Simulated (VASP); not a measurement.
# LuSc (P4/mmm) in VASP: single point with PBE

Aim: the single point of LuSc with PBE.

Everything below comes from runs of VASP 6.6.1. Logs are shortened: lines on timing, memory, paths and dates and some standing lists are left out, and cuts for length are marked.

### Step 1. The cell of the first run

It takes space group P4/mmm (No. 123, tetragonal). The conventional cell has a = 3.904 Å, b = 3.904 Å, c = 3.544 Å, α = 90.00°, β = 90.00°, γ = 90.00°. Within 4.3 Å of Lu (site symmetry 4/mmm) lie 8 Sc at 3.28 Å and 6 Lu at 3.54 to 3.90 Å. Sc (site symmetry 4/mmm) has 8 Lu at 3.28 Å and 6 Sc at 3.54 to 3.90 Å within 4.3 Å.

The cell was generated, and may not be a known phase.

### Step 2. Single point, PBE

The input, INCAR:

```
  ALGO = Normal
  EDIFF = 1E-6
  ENCUT = 600
  GGA = PE
  GGA_COMPAT = F
  ISIF = 2
  ISMEAR = 0
  LASPH = T
  LCHARG = F
  LREAL = F
  LWAVE = F
  NBANDS = 25
  NELM = 120
  PREC = Accurate
  SIGMA = 0.2
```

The input, KPOINTS:

```
k-points
0
Gamma
  5 5 7
```

The input, POSCAR:

```
LuSc
1.0
    3.9038336383      0.0000000000      0.0000000000
    0.0000000000      3.9038336383      0.0000000000
    0.0000000000      0.0000000000      3.5441163832
Lu Sc
1 1
Direct
    0.0000000000      0.0000000000      0.0000000000
    0.5000000000      0.5000000000      0.5000000000
```

Potentials or basis: VASP PAW PBE potentials, release 64 (Lu, Sc_sv).

On the command line:

```
cat potpaw_PBE.64/Lu/POTCAR potpaw_PBE.64/Sc_sv/POTCAR > POTCAR
mpirun -np 1 vasp_std > vasp.out
```

OUTCAR:

```text
EDIFF = 1E-6
   ENCUT = 600
   GGA = PE
   ISIF = 2
   ISMEAR = 0
   LASPH = T
   LREAL = F
   NELM = 120
   PREC = Accurate

 ion  position               nearest neighbor table
   1  0.000  0.000  0.000-   2 3.28   2 3.28   2 3.28   2 3.28   2 3.28   2 3.28   2 3.28   2 3.28

   2  0.500  0.500  0.500-   1 3.28   1 3.28   1 3.28   1 3.28   1 3.28   1 3.28   1 3.28   1 3.28

  LATTYP: Found a simple tetragonal cell.
 ALAT       =     3.9038336383
 C/A-ratio  =     0.9078553831

  Lattice vectors:

 A1 = (   3.9038336383,   0.0000000000,   0.0000000000)
 A2 = (   0.0000000000,   3.9038336383,   0.0000000000)
 A3 = (   0.0000000000,   0.0000000000,   3.5441163832)

Analysis of symmetry for initial positions (statically):
=====================================================================
 Subroutine PRICEL returns:
 Original cell was already a primitive cell.

 Routine SETGRP: Setting up the symmetry group for a
 simple tetragonal supercell.

 Subroutine GETGRP returns: Found 16 space group operations
 (whereof 16 operations were pure point group operations)
 out of a pool of 16 trial point group operations.

The static configuration has the point symmetry D_4h.

Analysis of symmetry for dynamics (positions and initial velocities):
=====================================================================
 Subroutine PRICEL returns:
 Original cell was already a primitive cell.

 Routine SETGRP: Setting up the symmetry group for a
 simple tetragonal supercell.

 Subroutine GETGRP returns: Found 16 space group operations
 (whereof 16 operations were pure point group operations)
 out of a pool of 16 trial point group operations.

The dynamic configuration has the point symmetry D_4h.

 Subroutine INISYM returns: Found 16 space group operations
 (whereof 16 operations are pure point group operations),
 and found     1 'primitive' translations

----------------------------------------------------------------------------------------

                                     Primitive cell

  volume of cell :      54.0120

  direct lattice vectors                    reciprocal lattice vectors
     3.903833638  0.000000000  0.000000000     0.256158457  0.000000000  0.000000000
     0.000000000  3.903833638  0.000000000     0.000000000  0.256158457  0.000000000
     0.000000000  0.000000000  3.544116383     0.000000000  0.000000000  0.282157777

  length of vectors
     3.903833638  3.903833638  3.544116383     0.256158457  0.256158457  0.282157777

  position of ions in fractional coordinates (direct lattice)
     0.000000000  0.000000000  0.000000000
     0.500000000  0.500000000  0.500000000

  ion indices of the primitive-cell ions
   primitive index   ion index
                 1           1
                 2           2

----------------------------------------------------------------------------------------

 KPOINTS: k-points

Automatic generation of k-mesh.
 Grid dimensions read from file:
 generate k-points for:    5    5    7

 Generating k-lattice:

  Cartesian coordinates                     Fractional coordinates (reciprocal lattice)
     0.051231691  0.000000000  0.000000000     0.200000000  0.000000000  0.000000000
     0.000000000  0.051231691  0.000000000     0.000000000  0.200000000  0.000000000
     0.000000000  0.000000000  0.040308254     0.000000000  0.000000000  0.142857143

  Length of vectors
     0.051231691  0.051231691  0.040308254

  Shift w.r.t. Gamma in fractional coordinates (k-lattice)
     0.000000000  0.000000000  0.000000000

 Subroutine IBZKPT returns following result:
 ===========================================

 Found     24 irreducible k-points:

 Following reciprocal coordinates:
            Coordinates               Weight
  0.000000  0.000000  0.000000      1.000000
  0.200000  0.000000  0.000000      4.000000
  0.400000  0.000000  0.000000      4.000000
  0.200000  0.200000  0.000000      4.000000
  0.400000  0.200000  0.000000      8.000000
  0.400000  0.400000  0.000000      4.000000
[... 16 lines left out ...]
  0.400000  0.200000  0.428571     16.000000
  0.400000  0.400000  0.428571      8.000000
   k-points           NKPTS =     24   k-points in BZ     NKDIM =     24   number of bands    NBANDS=     25
   number of dos      NEDOS =    301   number of ions     NIONS =      2
   total plane-waves  NPLWV =  28672
   dimension x,y,z NGX =    32 NGY =   32 NGZ =   28
   dimension x,y,z NGXF=    64 NGYF=   64 NGZF=   56
   ions per type =               1   1
   NGX,Y,Z   is equivalent  to a cutoff of  13.63, 13.63, 13.13 a.u.
   NGXF,Y,Z  is equivalent  to a cutoff of  27.25, 27.25, 26.27 a.u.
 SYSTEM =  unknown system
   PREC   = accura    normal or accurate (medium, high low for compatibility)
   ISTART =      0    job   : 0-new  1-cont  2-samecut
   ICHARG =      2    charge: 1-file 2-atom 10-const
   ISPIN  =      1    spin polarized calculation?
   LNONCOLLINEAR =      F non collinear calculations
   LSORBIT =      F    spin-orbit coupling
   LASPH  =      T    aspherical Exc in radial PAW
   ENCUT  =  600.0 eV  44.10 Ry    6.64 a.u.   7.80  7.80  7.08*2*pi/ulx,y,z
   NELM   =    120;   NELMIN=  2; NELMDL= -5     # of ELM steps
   EDIFF  = 0.1E-05   stopping-criterion for ELM
   LREAL  =      F    real-space projection
   EDIFFG = 0.1E-04   stopping-criterion for IOM
   NSW    =      0    number of steps for IOM
   IBRION =     -1    ionic relax: 0-MD 1-quasi-New 2-CG
   NFREE  =      0    steps in history (QN), initial steepest desc. (CG)
   ISIF   =      2    stress and relaxation
   ISYM   =      2    0-nonsym 1-usesym 2-fastsym
   POTIM  = 0.5000    time-step for ionic-motion
   TEBEG  =    0.0;   TEEND  =   0.0 temperature during run
   PSTRESS=    0.0 pullay stress
   NELECT =      36.0000    total number of electrons
   NUPDOWN=      -1.0000    fix difference up-down
   EMIN   =  10.00;   EMAX   =-10.00  energy-range for DOS
   EFERMI =   0.00;   METHOD = LEGACY
   ISMEAR =     0;   SIGMA  =   0.20  broadening in eV -4-tet -1-fermi 0-gaus
   EFERMI_NEDOS =   21; number of points for ismear=-14 and -15
   IALGO  =     38    algorithm
   IMIX   =      4    mixing-type and parameters
     AMIX     =   0.40;   BMIX     =  1.00
     AMIX_MAG =   1.60;   BMIX_MAG =  1.00
  volume/ion in A,a.u.               =      27.01       182.25
  Fermi-wavevector in a.u.,A,eV,Ry     =   1.430031  2.702367 27.823762  2.044989
  Thomas-Fermi vector in A             =   2.549920
   LORBIT       =      0    0 simple, 1 ext, 2 COOP (PROOUT), +10 PAW based schemes
   GGA     = PE    functional components
   LHFCALC =     F    Hartree Fock is set to
   AEXX    =    0.0000 exact exchange contribution
   IVDW    =     0    specifies the selected vdW correction
   LEPSILON=     F    determine dielectric tensor
   LRPA    =     F    only Hartree local field effects (RPA)
 non-spin polarized calculation
 Gauss-broadening in eV      SIGMA  =   0.20
  energy-cutoff  :      600.00
  volume of cell :       54.01
 maximum number of plane-waves:      1818
 NGX is ok and might be reduce to    32

 number of electron      36.0000007 magnetization

 Free energy of the ion-electron system (eV)
  ---------------------------------------------------
  ext. energy  EPLUGINS =         0.00000000
  ---------------------------------------------------
  free energy    TOTEN  =       -10.57217461 eV

  energy without entropy =      -10.48135890  energy(sigma->0) =      -10.52676675

 E-fermi :   2.9682     XC(G=0): -10.2866

 val. band max:        2.9274707182   @ k =   0.4000   0.4000   0.0000
 cond. band min:       3.0078200821   @ k =   0.2000   0.0000   0.4286
 fundamental gap:      0.0803493639
 Fermi energy:         2.9681773509

 k-point     1 :       0.0000    0.0000    0.0000
  band No.  band energies     occupation
      1     -53.2245      2.00000
      2     -46.7056      2.00000
      3     -25.3482      2.00000
      4     -25.3482      2.00000
      5     -25.2777      2.00000
      6     -23.8384      2.00000
[... 17 lines left out ...]
     24       8.2061      0.00000
     25       8.2062      0.00000

 k-point     2 :       0.2000    0.0000    0.0000
  band No.  band energies     occupation
      1     -53.2239      2.00000
      2     -46.7051      2.00000
      3     -25.3552      2.00000
      4     -25.3419      2.00000
      5     -25.2738      2.00000
      6     -23.8723      2.00000
[... 17 lines left out ...]
     24       6.4084      0.00000
     25       7.2211      0.00000

 k-point     3 :       0.4000    0.0000    0.0000
  band No.  band energies     occupation
      1     -53.2229      2.00000
      2     -46.7043      2.00000
      3     -25.3663      2.00000
      4     -25.3316      2.00000
      5     -25.2673      2.00000
      6     -23.9270      2.00000
[... 17 lines left out ...]
     24       5.7481      0.00000
     25       6.1482      0.00000

 k-point     4 :       0.2000    0.2000    0.0000
  band No.  band energies     occupation
      1     -53.2233      2.00000
      2     -46.7046      2.00000
      3     -25.3638      2.00000
      4     -25.3445      2.00000
      5     -25.2708      2.00000
      6     -23.8827      2.00000
[... 17 lines left out ...]
     24       6.4150      0.00000
     25       6.7548      0.00000
[... 477 lines left out ...]
 k-point    22 :       0.2000    0.2000    0.4286
  band No.  band energies     occupation
      1     -53.2166      2.00000
      2     -46.6980      2.00000
      3     -25.3682      2.00000
      4     -25.3463      2.00000
      5     -25.3359      2.00000
      6     -23.9654      2.00000
[... 17 lines left out ...]
     24       6.4234      0.00000
     25       7.1429      0.00000

 k-point    23 :       0.4000    0.2000    0.4286
  band No.  band energies     occupation
      1     -53.2157      2.00000
      2     -46.6970      2.00000
      3     -25.3707      2.00000
      4     -25.3693      2.00000
      5     -25.3340      2.00000
      6     -23.9560      2.00000
[... 17 lines left out ...]
     24       7.0263      0.00000
     25       8.1912      0.00000

 k-point    24 :       0.4000    0.4000    0.4286
  band No.  band energies     occupation
      1     -53.2148      2.00000
      2     -46.6959      2.00000
      3     -25.3597      2.00000
      4     -25.3557      2.00000
      5     -25.3537      2.00000
      6     -23.9659      2.00000
[... 17 lines left out ...]
     24       7.8726      0.00000
     25       7.9541      0.00000

------------------------ aborting loop because EDIFF is reached ----------------------------------------

  FORCE on cell =-STRESS in cart. coord.  units (eV):
  Direction    XX          YY          ZZ          XY          YZ          ZX
  --------------------------------------------------------------------------------------
  -------------------------------------------------------------------------------------
  Total       -0.0240921     -0.0240921      0.2031206      0.0000000      0.0000000      0.0000000
  in kB       -0.7146508     -0.7146508      6.0252351      0.0000000      0.0000000      0.0000000
  external PRESSURE =       1.5319779 kB  Pullay stress =       0.0000000 kB

 VOLUME and BASIS-vectors are now :
 -----------------------------------------------------------------------------
  energy-cutoff  :      600.00
  volume of cell :       54.01
      direct lattice vectors                 reciprocal lattice vectors
     3.903833638  0.000000000  0.000000000     0.256158457  0.000000000  0.000000000
     0.000000000  3.903833638  0.000000000     0.000000000  0.256158457  0.000000000
     0.000000000  0.000000000  3.544116383     0.000000000  0.000000000  0.282157777

 POSITION                                       TOTAL-FORCE (eV/Angst)
 -----------------------------------------------------------------------------------
      0.00000      0.00000      0.00000         0.000000      0.000000      0.000000
      1.95192      1.95192      1.77206         0.000000      0.000000      0.000000
 -----------------------------------------------------------------------------------
    total drift:                                0.000000      0.000000     -0.000000

  FREE ENERGIE OF THE ION-ELECTRON SYSTEM (eV)
  ---------------------------------------------------
  free  energy   TOTEN  =       -10.5721746073 eV

  energy  without entropy=      -10.4813588987  energy(sigma->0) =      -10.52676675
```

Wall time 25 s (1 thread of Intel Xeon 8481C, shared host); peak memory 0.21 GiB.

What came out:

- Free energy: -10.5722 eV
- Pressure: 0.2 GPa
- Band gap on the k mesh: zero (bands 18 and 19 overlap by 0.40 eV)

Caveat: spin-orbit coupling is left out, which moves the levels of the heavy elements.

The gap in the log of VASP goes by the Fermi energy; the results here count the filled bands.